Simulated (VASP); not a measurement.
Set up this calculation in VASP 6.6.1, as the native input.

```
Task                   : single point
Functional             : PBE
Potentials or basis    : VASP PAW PBE potentials, release 64 (O, La)
Cutoff                 : 520 eV
k mesh                 : 12 × 12 × 1
Occupations            : gaussian, width 0.05 eV
Spin                   : no spin polarisation
Dipole correction      : yes
Further INCAR settings : ALGO = Normal; EDIFF = 1e-06; NBANDS = 28; NELMDL = -8
```

The structure of La2O3 lies in POSCAR:

```
La2O3
1.0
    3.9524619085      0.0000000000      0.0000000000
   -1.9762309542      3.4229324203      0.0000000000
    0.0000000000      0.0000000000     19.6870244682
O La
3 2
Direct
    0.3333333333      0.6666666667      0.3115579674
    0.0000000000      0.0000000000      0.4215096685
    0.6666666667      0.3333333333      0.5278925734
    0.6666666667      0.3333333333      0.3427345888
    0.3333333333      0.6666666667      0.4974202222
```

One way to write it, as run:

INCAR

```
SYSTEM = La2O3
ALGO     = Normal         ! electronic algorithm
DIPOL    = 0.5 0.5 0.420
EDIFF    = 1E-6           ! SCF threshold, eV
ENCUT    = 520            ! plane-wave cutoff, eV
GGA      = PE             ! functional
GGA_COMPAT= .False.      
IDIPOL   = 3            
ISIF     = 2              ! what is computed and relaxed
ISMEAR   = 0              ! smearing method
LASPH    = .True.         ! aspherical terms in the spheres
LCHARG   = .False.        ! write CHGCAR
LDIPOL   = .True.       
LMAXMIX  = 6              ! l up to which the mixer works
LREAL    = .False.        ! projectors in reciprocal space
LWAVE    = .False.        ! write WAVECAR
NBANDS   = 28             ! bands
NELM     = 200            ! most SCF steps
NELMDL   = -8           
PREC     = Accurate       ! precision mode
SIGMA    = 0.05           ! smearing width, eV
```

KPOINTS

```
k-points
0
Gamma
  12 12 1
  0 0 0
```

Potentials or basis: VASP PAW PBE potentials, release 64 (O, La).

Run with:

```sh
$ cat potpaw_PBE.64/O/POTCAR potpaw_PBE.64/La/POTCAR > POTCAR
$ mpirun -np 1 vasp_std > vasp.out
```

It gave:

```json
{
 "Largest force": "0.238 eV/Å",
 "Band gap on the k mesh": "3.78 eV (least direct gap 3.88 eV)"
}
```

Caveat: spin-orbit coupling is left out, which moves the levels of the heavy elements.

It took 5.7 min on 1 thread of Intel Xeon 8481C (shared host), peak memory 0.43 GiB.
